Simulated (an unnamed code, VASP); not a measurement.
# Two plane-wave programs on Ga4As3P

INCAR

```
SYSTEM = Ga4As3P
ALGO = Normal
EDIFF = 1E-6
ENCUT = 520
GGA = PE
ISIF = 2
ISMEAR = 0
LASPH = .TRUE.
LCHARG = .FALSE.
LREAL = .FALSE.
LWAVE = .FALSE.
NBANDS = 46
NELM = 60
PREC = Accurate
SIGMA = 0.01
```

Contents of KPOINTS:

```
k-points
0
G
  6 6 6
  0 0 0
```

File POSCAR:

```
Ga4As3P
1.0
   -2.8058871115      2.8058871115      5.6106343043
    2.8058871115     -2.8058871115      5.6106343043
    2.8058871115      2.8058871115     -5.6106343043
P Ga As
1 4 3
Direct
    0.0000000000      0.0000000000      0.0000000000
    0.6333247870      0.6333247870      0.5123560537
    0.8790312668      0.3666752130      0.0000000000
    0.1209687332      0.1209687332      0.4876439463
    0.3666752130      0.8790312668      0.0000000000
    0.2500000000      0.7500000000      0.5000000000
    0.5000000000      0.5000000000      0.0000000000
    0.7500000000      0.2500000000      0.5000000000
```

Input for the unnamed code:

```yaml
crystal:
  lattice:
    - [-2.8058871115, 2.8058871115, 5.6106343043]
    - [2.8058871115, -2.8058871115, 5.6106343043]
    - [2.8058871115, 2.8058871115, -5.6106343043]
  atoms:
    - { symbol: P, position: [0.0, 0.0, 0.0] }
    - { symbol: Ga, position: [0.633324787, 0.633324787, 0.5123560537] }
    - { symbol: As, position: [0.25, 0.75, 0.5] }
    - { symbol: Ga, position: [0.8790312668, 0.366675213, 0.0] }
    - { symbol: As, position: [0.5, 0.5, 0.0] }
    - { symbol: Ga, position: [0.1209687332, 0.1209687332, 0.4876439463] }
    - { symbol: As, position: [0.75, 0.25, 0.5] }
    - { symbol: Ga, position: [0.366675213, 0.8790312668, 0.0] }
kpoints:
  mp_grid: { grid: [6, 6, 6] }
  band_path:
    path:
      - [0.0, 0.0, 0.0]
      - [0.0, 0.0, 0.5]
      - [0.25, 0.25, 0.25]
      - [0.0, 0.5, 0.0]
      - [0.5, 0.5, -0.5]
      - [0.312525399, 0.687474601, -0.312525399]
      - [-0.312525399, 0.312525399, 0.312525399]
      - [-0.1250507979, 0.1250507979, 0.5]
      - [0.5, 0.5, -0.1250507979]
    npoints: 1
hamiltonian:
  xc: pbe
scf:
  occupations: { method: fixed }
  n_extra_bands: 6
output:
  forces: true
  stress: true
  eigenvalues: true
```

Alike in both runs: task single point; functional PBE; k mesh 6 × 6 × 6; no spin polarisation.

|  | VASP | unnamed code |
| --- | --- | --- |
| version | VASP 6.6.1 | unnamed code |
| potentials or method | VASP PAW PBE potentials, release 64 (P, Ga_d, As) | plane waves, PAW |
| plane-wave cutoff (eV) | 520 | 420 |
| occupations | gaussian, width 0.01 eV | fixed |
| valence electrons in the cell | 72 | 102 |

|  | VASP | unnamed code | unnamed code less VASP |
| --- | --- | --- | --- |
| gap on the k mesh at the Fermi level (eV) | 0.79 | 0.79 | -0.002 |
| pressure (GPa) | 2.9 | 2.7 | -0.18 |
| rms of the force components (eV/Å) | 0.026 | 0.019 | -0.0065 |

VASP's potentials hold 72 valence electrons a cell and the unnamed code's 102, so a difference there can come from the potentials and not from the codes.

How long it took:

|  | unnamed code | VASP |
| --- | --- | --- |
| wall time | 19 s | not given |
| run on | 2 threads | 1 core |
| processor | Arm Neoverse V2 | Intel Xeon Platinum 8488C (Sapphire Rapids) |
| launch command | `dft run input.yaml --threads 2 --pin off --max-ram 3686MiB --backend cpu --events-out ev --progress --plain --runs-dir out` | `mpirun -np 1 vasp_std > vasp.out` |

Each time is that of a single run on a host shared with other jobs, which can slow it. A time includes anything else that the run computed. The unnamed code was a development build.
